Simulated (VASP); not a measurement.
# TaMo2Au2 (I4/mmm) in VASP: notebook

TaMo2Au2 is run at these levels: PBE; tasks: single point, relaxation of cell and atoms.

All numbers are computed with VASP 6.6.1; they aren't measurements. Logs are shortened: lines on timing, memory, paths and dates and some standing lists are left out, and cuts for length are marked.

## 1. The cell of the first run

Symmetry: I4/mmm, No. 139, tetragonal system. The conventional cell has a = 3.816 Å, b = 3.816 Å, c = 12.846 Å, α = 90.00°, β = 90.00°, γ = 90.00°. Within 3.9 Å of Ta (site symmetry 4/mmm) lie 8 Mo at 2.92 Å and 8 Au at 3.74 Å and 4 Ta at 3.82 Å. Within 3.0 Å of Mo (site symmetry 4mm) lie 1 Mo at 2.24 Å and 4 Au at 2.83 Å and 4 Ta at 2.92 Å. Au (site symmetry -4m2) has 8 Au at 2.70 to 3.82 Å and 4 Mo at 2.83 Å and 4 Ta at 3.74 Å within 3.9 Å.

The cell was generated, and may not be a known phase.

## 2. Single point, PBE

The input, INCAR:

```
PREC = Accurate
ENCUT = 520
EDIFF = 1E-6
ISMEAR = 0
SIGMA = 0.1
LREAL = F
LASPH = T
NELM = 80
ALGO = Fast
ISIF = 2
LWAVE = F
LCHARG = T
GGA = PE
LELF = T
LVHAR = T
NBANDS = 38
```

The input, KPOINTS:

```
Automatic mesh
0
Gamma
  6 6 6
```

The input, POSCAR:

```
TaMo2Au2
1.0
   -1.9078356851      1.9078356851      6.4227535783
    1.9078356851     -1.9078356851      6.4227535783
    1.9078356851      1.9078356851     -6.4227535783
Ta Mo Au
1 2 2
Direct
    0.0000000000      0.0000000000      0.0000000000
    0.5872665296      0.5872665296      0.0000000000
    0.4127334704      0.4127334704      0.0000000000
    0.7500000000      0.2500000000      0.5000000000
    0.2500000000      0.7500000000      0.5000000000
```

Potentials or basis: VASP PAW PBE potentials, release 64 (Ta_pv, Mo_sv, Au).

Launch:

```
$ cat potpaw_PBE.64/Ta_pv/POTCAR potpaw_PBE.64/Mo_sv/POTCAR potpaw_PBE.64/Au/POTCAR > POTCAR
$ mpirun -np 1 vasp_std > vasp.out
```

OUTCAR:

```text
PREC = Accurate
   ENCUT = 520
   EDIFF = 1E-6
   ISMEAR = 0
   LREAL = F
   LASPH = T
   NELM = 80
   ISIF = 2
   GGA = PE

 ion  position               nearest neighbor table
   1  0.000  0.000  0.000-   2 2.92   2 2.92   2 2.92   3 2.92   2 2.92   3 2.92   3 2.92   3 2.92

   2  0.587  0.587  0.000-   3 2.24   4 2.83   5 2.83   4 2.83   5 2.83   1 2.92   1 2.92   1 2.92
                             1 2.92
   3  0.413  0.413  0.000-   2 2.24   4 2.83   5 2.83   5 2.83   4 2.83   1 2.92   1 2.92   1 2.92
                             1 2.92
   4  0.750  0.250  0.500-   5 2.70   5 2.70   5 2.70   5 2.70   3 2.83   2 2.83   2 2.83   3 2.83

   5  0.250  0.750  0.500-   4 2.70   4 2.70   4 2.70   4 2.70   3 2.83   2 2.83   2 2.83   3 2.83

  LATTYP: Found a body centered tetragonal cell.
 ALAT       =     3.8156713702
 C/A-ratio  =     3.3665129699

  Lattice vectors:

 A1 = (  -1.9078356851,   1.9078356851,   6.4227535783)
 A2 = (   1.9078356851,  -1.9078356851,   6.4227535783)
 A3 = (   1.9078356851,   1.9078356851,  -6.4227535783)

Analysis of symmetry for initial positions (statically):
=====================================================================
 Subroutine PRICEL returns:
 Original cell was already a primitive cell.

 Routine SETGRP: Setting up the symmetry group for a
 body centered tetragonal supercell.

 Subroutine GETGRP returns: Found 16 space group operations
 (whereof 16 operations were pure point group operations)
 out of a pool of 16 trial point group operations.

The static configuration has the point symmetry D_4h.

Analysis of symmetry for dynamics (positions and initial velocities):
=====================================================================
 Subroutine PRICEL returns:
 Original cell was already a primitive cell.

 Routine SETGRP: Setting up the symmetry group for a
 body centered tetragonal supercell.

 Subroutine GETGRP returns: Found 16 space group operations
 (whereof 16 operations were pure point group operations)
 out of a pool of 16 trial point group operations.

The dynamic configuration has the point symmetry D_4h.

 Subroutine INISYM returns: Found 16 space group operations
 (whereof 16 operations are pure point group operations),
 and found     1 'primitive' translations

----------------------------------------------------------------------------------------

                                     Primitive cell

  volume of cell :      93.5111

  direct lattice vectors                    reciprocal lattice vectors
    -1.907835685  1.907835685  6.422753578     0.000000000  0.262077077  0.077848230
     1.907835685 -1.907835685  6.422753578     0.262077077  0.000000000  0.077848230
     1.907835685  1.907835685 -6.422753578     0.262077077  0.262077077  0.000000000

  length of vectors
     6.966450856  6.966450856  6.966450856     0.273394845  0.273394845  0.370632957

  position of ions in fractional coordinates (direct lattice)
     0.000000000  0.000000000  0.000000000
     0.587266530  0.587266530  0.000000000
     0.412733470  0.412733470  0.000000000
     0.750000000  0.250000000  0.500000000
     0.250000000  0.750000000  0.500000000

  ion indices of the primitive-cell ions
   primitive index   ion index
                 1           1
                 2           2
                 3           3
                 4           4
                 5           5

----------------------------------------------------------------------------------------

 KPOINTS: Automatic mesh

Automatic generation of k-mesh.
 Grid dimensions read from file:
 generate k-points for:    6    6    6

 Generating k-lattice:

  Cartesian coordinates                     Fractional coordinates (reciprocal lattice)
     0.000000000  0.043679513  0.012974705     0.166666667  0.000000000  0.000000000
     0.043679513  0.000000000  0.012974705     0.000000000  0.166666667  0.000000000
     0.043679513  0.043679513  0.000000000     0.000000000  0.000000000  0.166666667

  Length of vectors
     0.045565808  0.045565808  0.061772159

[... 45 lines left out ...]
 maximum number of plane-waves:      2538
 NGX is ok and might be reduce to    54

 number of electron      61.0000002 magnetization

 Free energy of the ion-electron system (eV)
  ---------------------------------------------------
  ext. energy  EPLUGINS =         0.00000000
  ---------------------------------------------------
  free energy    TOTEN  =       -37.74600935 eV

  energy without entropy =      -37.73728613  energy(sigma->0) =      -37.74164774

 E-fermi :   8.5863     XC(G=0): -12.2137

 val. band max:        8.5181515395   @ k =  -0.3333   0.1667   0.0000
 cond. band min:       8.6049591309   @ k =  -0.1667  -0.1667   0.1667
 fundamental gap:      0.0868075915
 Fermi energy:         8.5862768646

 k-point     1 :       0.0000    0.0000    0.0000
  band No.  band energies     occupation
      1     -52.3257      2.00000
      2     -51.8999      2.00000
      3     -27.4643      2.00000
      4     -26.5402      2.00000
      5     -26.5402      2.00000
      6     -26.3646      2.00000
[... 30 lines left out ...]
     37      10.8482      0.00000
     38      11.4057      0.00000

 k-point     2 :       0.1667    0.0000   -0.0000
  band No.  band energies     occupation
      1     -52.3254      2.00000
      2     -51.8996      2.00000
      3     -27.4708      2.00000
      4     -26.5089      2.00000
      5     -26.5037      2.00000
      6     -26.3941      2.00000
[... 30 lines left out ...]
     37      11.1647      0.00000
     38      11.3895      0.00000

 k-point     3 :       0.3333    0.0000   -0.0000
  band No.  band energies     occupation
      1     -52.3249      2.00000
      2     -51.8991      2.00000
      3     -27.4831      2.00000
      4     -26.4447      2.00000
      5     -26.4271      2.00000
      6     -26.4072      2.00000
[... 30 lines left out ...]
     37      11.4138      0.00000
[... 781 lines left out ...]
 k-point    23 :      -0.3333   -0.3333    0.1667
  band No.  band energies     occupation
      1     -52.3250      2.00000
      2     -51.8995      2.00000
      3     -27.4715      2.00000
      4     -26.5685      2.00000
      5     -26.4070      2.00000
      6     -26.3950      2.00000
[... 30 lines left out ...]
     37      11.4490      0.00000
     38      11.9753      0.00000

 k-point    24 :      -0.1667   -0.3333    0.1667
  band No.  band energies     occupation
      1     -52.3253      2.00000
      2     -51.8997      2.00000
      3     -27.4694      2.00000
      4     -26.5087      2.00000
      5     -26.5034      2.00000
      6     -26.3942      2.00000
[... 30 lines left out ...]
     37      11.2929      0.00000
     38      11.9236      0.00000

 [... further k-points ...]

------------------------ aborting loop because EDIFF is reached ----------------------------------------

  FORCE on cell =-STRESS in cart. coord.  units (eV):
  Direction    XX          YY          ZZ          XY          YZ          ZX
  --------------------------------------------------------------------------------------
  -------------------------------------------------------------------------------------
  Total       -0.0396557     -0.0396557      0.4221967      0.0000000     -0.0000000     -0.0000000
  in kB       -0.6794429     -0.6794429      7.2337294      0.0000000     -0.0000000     -0.0000000
  external PRESSURE =       1.9582812 kB  Pullay stress =       0.0000000 kB

 VOLUME and BASIS-vectors are now :
 -----------------------------------------------------------------------------
  energy-cutoff  :      520.00
  volume of cell :       93.51
      direct lattice vectors                 reciprocal lattice vectors
    -1.907835685  1.907835685  6.422753578     0.000000000  0.262077077  0.077848230
     1.907835685 -1.907835685  6.422753578     0.262077077  0.000000000  0.077848230
     1.907835685  1.907835685 -6.422753578     0.262077077  0.262077077  0.000000000

 POSITION                                       TOTAL-FORCE (eV/Angst)
 -----------------------------------------------------------------------------------
      0.00000      0.00000      0.00000         0.000000      0.000000     -0.000000
      0.00000      0.00000      7.54374        -0.000000     -0.000000      0.182994
      0.00000      0.00000      5.30177        -0.000000     -0.000000     -0.182994
      0.00000      1.90784      3.21138         0.000000      0.000000     -0.000000
      1.90784      0.00000      3.21138         0.000000      0.000000     -0.000000
 -----------------------------------------------------------------------------------
    total drift:                                0.000000      0.000000      0.000000

  FREE ENERGIE OF THE ION-ELECTRON SYSTEM (eV)
  ---------------------------------------------------
  free  energy   TOTEN  =       -37.7460093457 eV

  energy  without entropy=      -37.7372861264  energy(sigma->0) =      -37.74164774
```

It took 4.9 min on 1 thread of Intel Xeon Platinum 8559C (Emerald Rapids), shared host; peak memory 0.44 GiB.

Results:

- Free energy: -37.7460 eV
- Pressure: 0.2 GPa
- Largest force: 0.183 eV/Å
- Band gap on the k mesh: zero (an odd number of electrons rules out a gap without spin polarisation)

Forces on the atoms (eV/Å):
```
Ta   0.000  0.000  0.000
Mo   0.000  0.000  0.183
Mo   0.000  0.000 -0.183
Au   0.000  0.000  0.000
Au   0.000  0.000  0.000
```

Stress tensor (GPa, compression positive):
```
-0.07  0.00  0.00
 0.00 -0.07  0.00
 0.00  0.00  0.72
```

Caveat: spin-orbit coupling is left out, which moves the levels of the heavy elements.

## 3. Single point, PBE

This run uses another cell than the first one, of 18.87 Å³/atom.

The input, INCAR:

```
SYSTEM = TaMo2Au2
ALGO = Fast
EDIFF = 1E-6
ENCUT = 520
GGA = PE
ISIF = 2
ISMEAR = 0
LASPH = .True.
LCHARG = .False.
LREAL = .False.
LWAVE = .False.
NBANDS = 38
NELM = 80
PREC = Accurate
SIGMA = 0.1
```

The input, KPOINTS:

```
k-points
0
Gamma
  6 6 6
  0 0 0
```

The input, POSCAR:

```
TaMo2Au2
1.0
   -2.1753289400      2.1753289400      4.9851868600
    2.1753289400     -2.1753289400      4.9851868600
    2.1753289400      2.1753289400     -4.9851868600
Ta Mo Au
1 2 2
Direct
    0.0000000000      0.0000000000      0.0000000000
    0.6150019800      0.6150019800      0.0000000000
    0.3849980200      0.3849980200      0.0000000000
    0.7500000000      0.2500000000      0.5000000000
    0.2500000000      0.7500000000      0.5000000000
```

Potentials or basis: VASP PAW PBE potentials, release 64 (Ta_pv, Mo_sv, Au).

Launch:

```
$ cat potpaw_PBE.64/Ta_pv/POTCAR potpaw_PBE.64/Mo_sv/POTCAR potpaw_PBE.64/Au/POTCAR > POTCAR
$ mpirun -np 1 vasp_std > vasp.out
```

It took 3.3 min on 1 thread of Intel Xeon Platinum 8559C (Emerald Rapids), shared host; peak memory 0.38 GiB.

The run converged. Its results:

- Free energy: -35.8338 eV
- Pressure: 5.2 GPa
- Largest force: 3.612 eV/Å
- Band gap on the k mesh: zero (an odd number of electrons rules out a gap without spin polarisation)

Forces in eV/Å, atoms in the order of the input:
```
Ta   0.000  0.000  0.000
Mo   0.000  0.000 -3.612
Mo   0.000  0.000  3.612
Au   0.000  0.000  0.000
Au   0.000  0.000  0.000
```

Stress tensor (GPa, compression positive):
```
5.30 0.00 0.00
0.00 5.30 0.00
0.00 0.00 4.91
```

Levels at points of the mesh, in eV from the Fermi level:
| k point | band 27 | band 28 | band 29 | band 30 | band 31 | band 32 | band 33 | band 34 |
| --- | --- | --- | --- | --- | --- | --- | --- | --- |
| (0.00, 0.00, 0.00) | -1.68 | -1.35 | -1.35 | -1.13 | -1.07 | -0.66 | 0.24 | 1.38 |
| (0.50, 0.00, 0.00) | -1.19 | -0.65 | -0.47 | -0.44 | 0.25 | 0.77 | 1.37 | 1.44 |
| (0.50, 0.50, 0.00) | -1.61 | -1.13 | -0.82 | -0.75 | 0.26 | 0.58 | 0.99 | 1.24 |
| (0.50, 0.50, 0.50) | -1.90 | -1.28 | -0.01 | 0.44 | 0.44 | 0.62 | 1.35 | 1.36 |

Caveat: the cell stands under pressure; spin-orbit coupling is left out, which moves the levels of the heavy elements; forces of over 1 eV/Å act on the atoms, so gaps and moduli don't describe the material at rest.

## 4. Relaxation of cell and atoms, PBE

This run uses another cell than the first one, of 18.87 Å³/atom.

The input, INCAR:

```
  PREC = Accurate
  ENCUT = 600
  EDIFF = 1E-6
  ISMEAR = 0
  SIGMA = 0.1
  LREAL = False
  LASPH = True
  NELM = 80
  ALGO = Fast
  ISIF = 3
  LWAVE = False
  LCHARG = False
  GGA = PE
  IBRION = 2
  NSW = 90
  EDIFFG = -0.04
```

The input, KPOINTS:

```
regular mesh
0
Gamma
  6 6 6
```

POSCAR is that of step 3.

Launch:

```
$ cat potpaw_PBE.64/Ta_pv/POTCAR potpaw_PBE.64/Mo_sv/POTCAR potpaw_PBE.64/Au/POTCAR > POTCAR
$ mpirun -np 1 vasp_std > vasp.out
```

Run time: 35 min. Hardware: 1 thread of Intel Xeon Platinum 8559C (Emerald Rapids), shared host; peak memory 0.43 GiB.

Results (log left out):

```yaml
Free_energy: -37.7377 eV
Relaxed_volume: 18.73 Å³/atom
Relaxed_cell: a = 6.973 Å, b = 6.973 Å, c = 6.973 Å, α = 148.24°, β = 148.24°, γ = 45.53°
Space_group_after_relaxing_to_0.1_Å: I4/mmm (No. 139)
Energy_gained_by_relaxing: 380.8 meV/atom
Ionic_steps: 20
Pressure_after_relaxing: -0.2 GPa
Largest_force_after_relaxing: 0.022 eV/Å
Band_gap_on_the_k_mesh: zero (an odd number of electrons rules out a gap without spin polarisation)
```

Forces on the atoms (eV/Å):
```
Ta   0.000  0.000  0.000
Mo   0.000  0.000  0.022
Mo   0.000  0.000 -0.022
Au   0.000  0.000  0.000
Au   0.000  0.000  0.000
```

Stress tensor (GPa, compression positive):
```
-0.24  0.00  0.00
 0.00 -0.24  0.00
 0.00  0.00 -0.08
```

The path:
| step | energy change (eV) | largest force (eV/Å) | pressure (GPa) | volume (Å³) |
| --- | --- | --- | --- | --- |
| 1 | 0.0000 | 3.6140 | 5.18 | 94.36 |
| 2 | 0.0148 | 4.2513 | -5.24 | 102.94 |
| 3 | -0.4112 | 0.3712 | -2.60 | 98.71 |
| 4 | -0.7064 | 0.9223 | 0.51 | 96.47 |
| 5 | -0.8623 | 5.3225 | 8.81 | 91.84 |
| 6 | -0.8903 | 3.9963 | 6.21 | 93.11 |
| 7 | -0.9432 | 3.9720 | 6.19 | 92.97 |
| 8 | -1.0910 | 3.9520 | 6.29 | 92.53 |
| 9 | -1.3223 | 4.0692 | 7.25 | 91.49 |
| 10 | -1.4326 | 4.6117 | 12.69 | 88.82 |
| 11 | -1.6764 | 2.9441 | 8.61 | 90.13 |
| 12 | -1.8847 | 0.7617 | 2.50 | 92.48 |
| 13 | -1.9004 | 0.1689 | 0.70 | 93.26 |
| 14 | -1.9007 | 0.0816 | 0.42 | 93.39 |
| 15 | -1.9012 | 0.0857 | 0.33 | 93.44 |
| 16 | -1.9023 | 0.0974 | 0.06 | 93.58 |
| 17 | -1.9029 | 0.1218 | -0.45 | 93.87 |
| 18 | -1.9035 | 0.0888 | -0.37 | 93.79 |
| 19 | -1.9039 | 0.0433 | -0.23 | 93.69 |
| 20 | -1.9040 | 0.0216 | -0.19 | 93.64 |

Final structure:
```xyz
5
Lattice="-1.9081 1.9081 6.4301 1.9081 -1.9081 6.4301 1.9081 1.9081 -6.4301" Properties=species:S:1:pos:R:3 pbc="T T T"
Ta    0.0000    0.0000    0.0000
Mo    0.0000    0.0000    7.5554
Mo    0.0000    0.0000    5.3048
Au    0.0000    1.9081    3.2151
Au    1.9081    0.0000    3.2151
```

Levels at points of the mesh, in eV from the Fermi level:
| k point | band 27 | band 28 | band 29 | band 30 | band 31 | band 32 | band 33 | band 34 |
| --- | --- | --- | --- | --- | --- | --- | --- | --- |
| (0.00, 0.00, 0.00) | -1.39 | -1.39 | -1.23 | 0.24 | 0.34 | 0.34 | 0.63 | 1.25 |
| (0.50, 0.00, 0.00) | -2.31 | -1.35 | -1.12 | -0.74 | 0.47 | 1.19 | 1.32 | 1.59 |
| (0.50, 0.50, 0.00) | -1.74 | -1.05 | -0.17 | 0.44 | 0.46 | 0.69 | 0.71 | 0.72 |
| (0.50, 0.50, 0.50) | -1.72 | -1.23 | -0.90 | -0.88 | 0.41 | 0.78 | 0.79 | 0.79 |

Caveat: a cell axis changed by over 15 % at a fixed basis, so the end point is rough; spin-orbit coupling is left out, which moves the levels of the heavy elements.

## 5. Single point, PBE

The input, INCAR:

```
PREC = Accurate ; ENCUT = 520
EDIFF = 1E-7 ; ISMEAR = 0
SIGMA = 0.1 ; LREAL = F
LASPH = T ; NELM = 80
ALGO = Fast ; ISIF = 2
LWAVE = F ; LCHARG = F
GGA = PE ; NBANDS = 38
```

The input, KPOINTS:

```
Automatic mesh
0
Gamma
  14 14 14
```

The input, POSCAR:

```
TaMo2Au2
1.0
   -1.9151885772      1.9151885772      6.3736905282
    1.9151885772     -1.9151885772      6.3736905282
    1.9151885772      1.9151885772     -6.3736905282
Ta Mo Au
1 2 2
Direct
    0.0000000000      0.0000000000      0.0000000000
    0.5875460293      0.5875460293      0.0000000000
    0.4124539707      0.4124539707      0.0000000000
    0.7500000000      0.2500000000      0.5000000000
    0.2500000000      0.7500000000      0.5000000000
```

Launch:

```
$ cat potpaw_PBE.64/Ta_pv/POTCAR potpaw_PBE.64/Mo_sv/POTCAR potpaw_PBE.64/Au/POTCAR > POTCAR
$ mpirun -np 1 vasp_std > vasp.out
```

It took 35 min on 1 thread of Intel Xeon 6975P-C (Granite Rapids), shared host; peak memory 1 GiB.

The run converged. Its results:

```
Free energy            : -37.7322 eV
Pressure               : 0.2 GPa
Largest force          : 0.191 eV/Å
Band gap on the k mesh : zero (an odd number of electrons rules out a gap without spin polarisation)
```

Forces in eV/Å, atoms in the order of the input:
```
Ta   0.000  0.000  0.000
Mo   0.000  0.000  0.191
Mo   0.000  0.000 -0.191
Au   0.000  0.000  0.000
Au   0.000  0.000  0.000
```

Stress tensor (GPa, compression positive):
```
-0.07  0.00  0.00
 0.00 -0.07  0.00
 0.00  0.00  0.76
```

Levels at points of the mesh, in eV from the Fermi level:
```csv
k point,band 26,band 27,band 28,band 29,band 30,band 31,band 32,band 33,band 34,band 35
"(0.00, 0.00, 0.00)",-1.92,-1.46,-1.46,-1.30,0.26,0.28,0.28,0.62,1.28,1.28
"(0.50, 0.00, 0.00)",-2.38,-2.30,-1.33,-1.13,-0.78,0.50,1.15,1.28,1.60,2.37
"(0.50, 0.50, 0.00)",-1.95,-1.81,-1.08,-0.19,0.41,0.41,0.67,0.68,0.69,0.73
"(0.50, 0.50, 0.50)",-1.93,-1.70,-1.30,-0.88,-0.87,0.52,0.78,0.78,0.78,2.86
```

Caveat: spin-orbit coupling is left out, which moves the levels of the heavy elements.

## 6. The runs side by side

| task | cell | k mesh | cutoff (eV) | gap on the mesh (eV) | pressure (GPa) | largest force (eV/Å) |
| --- | --- | --- | --- | --- | --- | --- |
| single point | a = 6.966 Å, angles 148.2, 148.2, 45.6°, 5 atoms, atomic positions A | 6 × 6 × 6 | 520 | none | 0.2 | 0.18 |
| single point | a = 5.858 Å, angles 136.4, 136.4, 63.4°, 5 atoms, atomic positions B | 6 × 6 × 6 | 520 | none | 5.2 | 3.61 |
| relaxation of cell and atoms | relaxed from a = 5.858 Å, angles 136.4, 136.4, 63.4°, 5 atoms, atomic positions B | 6 × 6 × 6 | 600 | none | -0.2 | 0.02 |
| single point | a = 6.925 Å, angles 147.9, 147.9, 46.0°, 5 atoms, atomic positions C | 14 × 14 × 14 | 520 | none | 0.2 | 0.19 |

Alike in all rows: level PBE; potentials or basis VASP PAW PBE potentials, release 64 (Ta_pv, Mo_sv, Au); no spin polarisation; smearing gaussian 0.1 eV.

Caveats: spin-orbit coupling is left out, which moves the levels of the heavy elements; the cell stands under pressure (at least some runs); forces of over 1 eV/Å act on the atoms, so gaps and moduli don't describe the material at rest (at least some runs); a cell axis changed by over 15 % at a fixed basis, so the end point is rough (at least some runs).

Absolute energies hang on the potentials; compare differences alone.

The gap in the log of VASP goes by the Fermi energy; the results here count the filled bands.